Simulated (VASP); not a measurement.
# MoS2 (Cmcm) in VASP: further runs, part 2 of 2

VASP 6.6.1.

### 3 Single point, PBEsol (strain -0.0450 x Voigt [1, -1, 0, 0, 0, 0])

INCAR

```
PREC = Accurate
ENCUT = 520
EDIFF = 1E-6
ISMEAR = 0
SIGMA = 0.05
LREAL = F
LASPH = T
NELM = 100
ALGO = Normal
ISIF = 2
LWAVE = F
LCHARG = T
GGA = PS
LELF = T
LVHAR = T
NBANDS = 35
```

KPOINTS

```
Automatic mesh
0
Gamma
  12 12 2
```

POSCAR

```
MoS2
1.0
    3.0000677580      0.0000000000      0.0000000000
   -1.5000338790      2.8429853001      0.0000000000
    0.0000000000      0.0000000000     12.5788196111
Mo S
2 4
Direct
    0.3333333333      0.6666666667      0.2500000000
    0.6666666667      0.3333333333      0.7500000000
    0.3333333333      0.6666666667      0.6260538431
    0.6666666667      0.3333333333      0.1260538431
    0.3333333333      0.6666666667      0.8739461569
    0.6666666667      0.3333333333      0.3739461569
```

Potentials or basis: VASP PAW PBE potentials, release 64 (Mo_sv, S).

Started as:

```sh
$ cat potpaw_PBE.64/Mo_sv/POTCAR potpaw_PBE.64/S/POTCAR > POTCAR
$ mpirun -np 1 vasp_std > vasp.out
```

OUTCAR:

```text
PREC = Accurate
   ENCUT = 520
   EDIFF = 1E-6
   ISMEAR = 0
   LREAL = F
   LASPH = T
   NELM = 100
   ISIF = 2
   GGA = PS

 ion  position               nearest neighbor table
   1  0.333  0.667  0.250-   4 2.36   6 2.36   4 2.36   6 2.36   4 2.45   6 2.45
   2  0.667  0.333  0.750-   3 2.36   5 2.36   3 2.36   5 2.36   3 2.45   5 2.45
   3  0.333  0.667  0.626-   2 2.36   2 2.36   2 2.45
   4  0.667  0.333  0.126-   1 2.36   1 2.36   1 2.45
   5  0.333  0.667  0.874-   2 2.36   2 2.36   2 2.45
   6  0.667  0.333  0.374-   1 2.36   1 2.36   1 2.45

  LATTYP: Found a base centered orthorhombic cell.
 ALAT       =     3.0000677580
 B/A-ratio  =     1.8952807266
 C/A-ratio  =     4.1928451708

  Lattice vectors:

 A1 = (   1.5000338790,  -2.8429853001,   0.0000000000)
 A2 = (   1.5000338790,   2.8429853001,   0.0000000000)
 A3 = (   0.0000000000,   0.0000000000,  12.5788196111)

Analysis of symmetry for initial positions (statically):
=====================================================================
 Subroutine PRICEL returns:
 Original cell was already a primitive cell.

 Routine SETGRP: Setting up the symmetry group for a
 base centered orthorhombic supercell.

 Subroutine GETGRP returns: Found  8 space group operations
 (whereof  4 operations were pure point group operations)
 out of a pool of  8 trial point group operations.

The static configuration has the point symmetry C_2h.
 The point group associated with its full space group is D_2h.

Analysis of symmetry for dynamics (positions and initial velocities):
=====================================================================
 Subroutine PRICEL returns:
 Original cell was already a primitive cell.

 Routine SETGRP: Setting up the symmetry group for a
 base centered orthorhombic supercell.

 Subroutine GETGRP returns: Found  8 space group operations
 (whereof  4 operations were pure point group operations)
 out of a pool of  8 trial point group operations.

The dynamic configuration has the point symmetry C_2h.
 The point group associated with its full space group is D_2h.

 Subroutine INISYM returns: Found  8 space group operations
 (whereof  4 operations are pure point group operations),
 and found     1 'primitive' translations

----------------------------------------------------------------------------------------

                                     Primitive cell

  volume of cell :     107.2866

  direct lattice vectors                    reciprocal lattice vectors
     3.000067758  0.000000000  0.000000000     0.333325805  0.175871469  0.000000000
    -1.500033879  2.842985300  0.000000000     0.000000000  0.351742937  0.000000000
     0.000000000  0.000000000 12.578819611     0.000000000  0.000000000  0.079498715

  length of vectors
     3.000067758  3.214446617 12.578819611     0.376877786  0.351742937  0.079498715

  position of ions in fractional coordinates (direct lattice)
     0.333333333  0.666666667  0.250000000
     0.666666667  0.333333333  0.750000000
     0.333333333  0.666666667  0.626053843
     0.666666667  0.333333333  0.126053843
     0.333333333  0.666666667  0.873946157
     0.666666667  0.333333333  0.373946157

  ion indices of the primitive-cell ions
   primitive index   ion index
                 1           1
                 2           2
                 3           3
                 4           4
                 5           5
                 6           6
[... 33 lines left out ...]
  0.333333  0.000000  0.000000      4.000000
  0.416667 -0.000000  0.000000      4.000000
[... 16 lines left out ...]
  0.333333  0.166667  0.000000      4.000000
  0.416667  0.166667  0.000000      4.000000
 [... further k-points ...]
   k-points           NKPTS =     86   k-points in BZ     NKDIM =     86   number of bands    NBANDS=     35
   number of dos      NEDOS =    301   number of ions     NIONS =      6
   total plane-waves  NPLWV =  55296
   dimension x,y,z NGX =    24 NGY =   24 NGZ =   96
   dimension x,y,z NGXF=    48 NGYF=   48 NGZF=  192
   ions per type =               2   4
   NGX,Y,Z   is equivalent  to a cutoff of  13.30, 12.41, 12.69 a.u.
   NGXF,Y,Z  is equivalent  to a cutoff of  26.60, 24.82, 25.38 a.u.
 SYSTEM =  unknown system
   PREC   = accura    normal or accurate (medium, high low for compatibility)
   ISTART =      0    job   : 0-new  1-cont  2-samecut
   ICHARG =      2    charge: 1-file 2-atom 10-const
   ISPIN  =      1    spin polarized calculation?
   LNONCOLLINEAR =      F non collinear calculations
   LSORBIT =      F    spin-orbit coupling
   LASPH  =      T    aspherical Exc in radial PAW
   ENCUT  =  520.0 eV  38.22 Ry    6.18 a.u.   5.58  5.98 23.39*2*pi/ulx,y,z
   NELM   =    100;   NELMIN=  2; NELMDL= -5     # of ELM steps
   EDIFF  = 0.1E-05   stopping-criterion for ELM
   LREAL  =      F    real-space projection
   EDIFFG = 0.1E-04   stopping-criterion for IOM
   NSW    =      0    number of steps for IOM
   IBRION =     -1    ionic relax: 0-MD 1-quasi-New 2-CG
   NFREE  =      0    steps in history (QN), initial steepest desc. (CG)
   ISIF   =      2    stress and relaxation
   ISYM   =      2    0-nonsym 1-usesym 2-fastsym
   POTIM  = 0.5000    time-step for ionic-motion
   TEBEG  =    0.0;   TEEND  =   0.0 temperature during run
   PSTRESS=    0.0 pullay stress
   NELECT =      52.0000    total number of electrons
   NUPDOWN=      -1.0000    fix difference up-down
   EMIN   =  10.00;   EMAX   =-10.00  energy-range for DOS
   EFERMI =   0.00;   METHOD = LEGACY
   ISMEAR =     0;   SIGMA  =   0.05  broadening in eV -4-tet -1-fermi 0-gaus
   EFERMI_NEDOS =   21; number of points for ismear=-14 and -15
   IALGO  =     38    algorithm
   IMIX   =      4    mixing-type and parameters
     AMIX     =   0.40;   BMIX     =  1.00
     AMIX_MAG =   1.60;   BMIX_MAG =  1.00
  volume/ion in A,a.u.               =      17.88       120.67
  Fermi-wavevector in a.u.,A,eV,Ry     =   1.285960  2.430112 22.499857  1.653693
  Thomas-Fermi vector in A             =   2.418063
   LORBIT       =      0    0 simple, 1 ext, 2 COOP (PROOUT), +10 PAW based schemes
   GGA     = PS    functional components
   LHFCALC =     F    Hartree Fock is set to
   AEXX    =    0.0000 exact exchange contribution
   IVDW    =     0    specifies the selected vdW correction
   LEPSILON=     F    determine dielectric tensor
   LRPA    =     F    only Hartree local field effects (RPA)
 non-spin polarized calculation
 Gauss-broadening in eV      SIGMA  =   0.05
  energy-cutoff  :      520.00
  volume of cell :      107.29
 maximum number of plane-waves:      2940
 NGX is ok and might be reduce to    24
   NGX = 11   NGY = 11   NGZ = 47

 number of electron      52.0000000 magnetization

 Free energy of the ion-electron system (eV)
  ---------------------------------------------------
  ext. energy  EPLUGINS =         0.00000000
  ---------------------------------------------------
  free energy    TOTEN  =       -46.64635795 eV

  energy without entropy =      -46.64635795  energy(sigma->0) =      -46.64635795

 E-fermi :   7.4312     XC(G=0): -10.9309

 val. band max:        7.2125919353   @ k =   0.0000   0.0000   0.0000
 cond. band min:       8.2712264184   @ k =  -0.3333   0.1667   0.0000
 fundamental gap:      1.0586344831
 Fermi energy:         7.4312019612

 k-point     1 :       0.0000    0.0000    0.0000
  band No.  band energies     occupation
      1     -53.9719      2.00000
      2     -53.9719      2.00000
      3     -28.1987      2.00000
      4     -28.1986      2.00000
      5     -27.9969      2.00000
      6     -27.9969      2.00000
[... 901 lines left out ...]
     34      11.6274      0.00000
     35      13.2872      0.00000

 [... further k-points ...]

------------------------ aborting loop because EDIFF is reached ----------------------------------------

  FORCE on cell =-STRESS in cart. coord.  units (eV):
  Direction    XX          YY          ZZ          XY          YZ          ZX
  --------------------------------------------------------------------------------------
  -------------------------------------------------------------------------------------
  Total        6.7681519     -4.8394190      0.0009365      0.0000000      0.0000000      0.0000000
  in kB      101.0729904    -72.2700315      0.0139855      0.0000000      0.0000000      0.0000000
  external PRESSURE =       9.6056481 kB  Pullay stress =       0.0000000 kB

 VOLUME and BASIS-vectors are now :
 -----------------------------------------------------------------------------
  energy-cutoff  :      520.00
  volume of cell :      107.29
      direct lattice vectors                 reciprocal lattice vectors
     3.000067758  0.000000000  0.000000000     0.333325805  0.175871469  0.000000000
    -1.500033879  2.842985300  0.000000000     0.000000000  0.351742937  0.000000000
     0.000000000  0.000000000 12.578819611     0.000000000  0.000000000  0.079498715

 POSITION                                       TOTAL-FORCE (eV/Angst)
 -----------------------------------------------------------------------------------
     -0.00000      1.89532      3.14470         0.000000      0.506155      0.000000
      1.50003      0.94766      9.43411         0.000000     -0.506155      0.000000
     -0.00000      1.89532      7.87502         0.000000      0.256226     -0.007344
      1.50003      0.94766      1.58561        -0.000000     -0.256226     -0.007344
     -0.00000      1.89532     10.99321         0.000000      0.256226      0.007344
      1.50003      0.94766      4.70380        -0.000000     -0.256226      0.007344
 -----------------------------------------------------------------------------------
    total drift:                               -0.000000      0.000000     -0.000000

  FREE ENERGIE OF THE ION-ELECTRON SYSTEM (eV)
  ---------------------------------------------------
  free  energy   TOTEN  =       -46.6463579477 eV

  energy  without entropy=      -46.6463579477  energy(sigma->0) =      -46.64635795
```

Wall time 6.3 min (1 thread of Oxide Virtual Turin-like, shared host); peak memory 0.35 GiB.

Results:

```
Free energy            : -46.6464 eV
Pressure               : 1.0 GPa
Largest force          : 0.506 eV/Å
Band gap on the k mesh : 1.06 eV (least direct gap 1.72 eV)
```

Forces in eV/Å, atoms in the order of the input:
```
Mo   0.000  0.506  0.000
Mo   0.000 -0.506  0.000
S    0.000  0.256 -0.007
S    0.000 -0.256 -0.007
S    0.000  0.256  0.007
S    0.000 -0.256  0.007
```

Levels at points of the mesh, in eV from the valence-band top:
```csv
k point,band 23,band 24,band 25,band 26,band 27,band 28,band 29,band 30
"(0.00, 0.00, 0.00)",-1.70,-1.21,-1.10,0.00,1.97,1.98,2.20,2.38
"(0.50, 0.00, 0.00)",-1.75,-1.59,-1.10,-1.01,1.70,1.70,2.50,2.81
"(0.00, 0.50, 0.00)",-1.51,-1.43,-0.88,-0.76,1.96,2.02,2.22,2.36
"(0.00, 0.00, 0.50)",-1.71,-1.71,-0.28,-0.28,1.97,1.97,2.29,2.29
"(0.50, 0.00, 0.50)",-1.67,-1.67,-1.05,-1.05,1.70,1.70,2.66,2.66
"(0.00, 0.50, 0.50)",-1.46,-1.46,-0.82,-0.82,1.99,1.99,2.29,2.29
```

Caveat: the cell differs from its parent crystal (strain -0.0450 x Voigt [1, -1, 0, 0, 0, 0]); the stress differs along the axes, from -7 to 10 GPa; the PAW data sets were made with another functional, which shifts forces and pressure a little; this functional lacks dispersion, which binds layers or chains, so the pressure and a relaxed spacing across them are unreliable. A k mesh can miss the band edges.
